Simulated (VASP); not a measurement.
Set up this calculation in VASP 6.6.1, as the native input.

```
Task                   : single point
Functional             : PBEsol
Potentials or basis    : VASP PAW PBE potentials, release 64 (Sn_d, O)
Cutoff                 : 520 eV
k mesh                 : 10 × 10 × 8
Occupations            : gaussian, width 0.15 eV
Spin                   : no spin polarisation
Dipole correction      : no
Further INCAR settings : ALGO = Fast; EDIFF = 1e-06; NBANDS = 28
```

The structure of SnO lies in POSCAR:

```
SnO
1.0
    3.8046173858      0.0000000000      0.0000000000
    0.0000000000      3.8046173858      0.0000000000
    0.0000000000      0.0000000000      4.7499281069
Sn O
2 2
Direct
    0.0000000000      0.5000000000      0.2425296443
    0.5000000000      0.0000000000      0.7574703557
    0.0000000000      0.0000000000      0.0000000000
    0.5000000000      0.5000000000      0.0000000000
```

One way to write it, as run:

INCAR

```
  PREC = Accurate
  ENCUT = 520
  EDIFF = 1E-6
  ISMEAR = 0
  SIGMA = 0.15
  LREAL = F
  LASPH = T
  NELM = 60
  ALGO = Fast
  ISIF = 2
  LWAVE = F
  LCHARG = T
  GGA = PS
  LELF = T
  LVHAR = T
  NBANDS = 28
```

KPOINTS

```
Automatic mesh
0
Gamma
  10 10 8
```

Potentials or basis: VASP PAW PBE potentials, release 64 (Sn_d, O).

Run with:

```console
$ cat potpaw_PBE.64/Sn_d/POTCAR potpaw_PBE.64/O/POTCAR > POTCAR
$ mpirun -np 1 vasp_std > vasp.out
```

It gave:

```json
{"Pressure": "0.3 GPa", "Largest force": "0.098 eV/Å", "Band gap on the k mesh": "zero (bands 20 and 21 overlap by 0.10 eV)"}
```

Caveat: semilocal functionals underestimate gaps, and a narrow one can read as zero; the PAW data sets were made with another functional, which shifts forces and pressure a little; spin-orbit coupling is left out, which moves the levels of the heavy elements.

Wall time 5.1 min on 1 thread of Oxide Virtual Turin-like Processor, on a shared host, peak memory 0.25 GiB.
